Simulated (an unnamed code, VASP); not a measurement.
# One calculation of BaTiO3, two programs

```
Ba Ti O
1.0
     3.99980   -0.04000   -0.04000
    -0.04000    3.99980   -0.04000
    -0.04018   -0.04018    4.01800
Ba Ti O
1 1 3
Direct
  0.00000 0.00000 0.00000
  0.50000 0.50000 0.50000
  0.50000 0.50000 0.00000
  0.50000 0.00000 0.50000
  0.00000 0.50000 0.50000
```

Change from the starting cell: equal xy, yz and zx shear strains of -2 %, PAW files.

Alike in both runs: task electric field gradients; functional PBEsol; k mesh 7 × 7 × 7; occupations fermi-dirac, width 0.03 eV; no spin polarisation.

|  | VASP | unnamed code |
| --- | --- | --- |
| version | VASP 6.6.1 | unnamed code |
| potentials or method | VASP PAW PBE potentials, release 64 (Ba_sv, Ti_sv, O) | PAW with the unnamed code's default frozen-core files, scalar-relativistic |
| plane-wave cutoff (eV) | 520 | 420 |
| valence electrons in the cell | 40 | 40 |

```csv
,VASP,unnamed code,unnamed code less VASP
gap on the k mesh at the Fermi level (eV),1.65,1.68,+0.029
pressure (GPa),-2.7,-4.5,-1.81
"traceless stress, the component that is largest in VASP (GPa)",2.49,2.42,-0.073
size of Vzz on the site where it differs most (V/Å²),24.4,22.4,-1.95
```

VASP's potentials were made for PBE, not for PBEsol. The functional is the same, so the differences come from potentials, cutoffs and numerics.

Spin-orbit coupling is off throughout.

How long it took:

- unnamed code: 5.8 s of wall time on 2 threads of an Intel Xeon Platinum 8488C (Sapphire Rapids), started by `dft run input.yaml --threads 2 --pin off --max-ram 8192MiB --backend cpu --events-out ev --progress --plain --runs-dir out`.

Each run was timed once on a shared host, so it is rough. A time includes anything else that the run computed. The unnamed code was a development build.
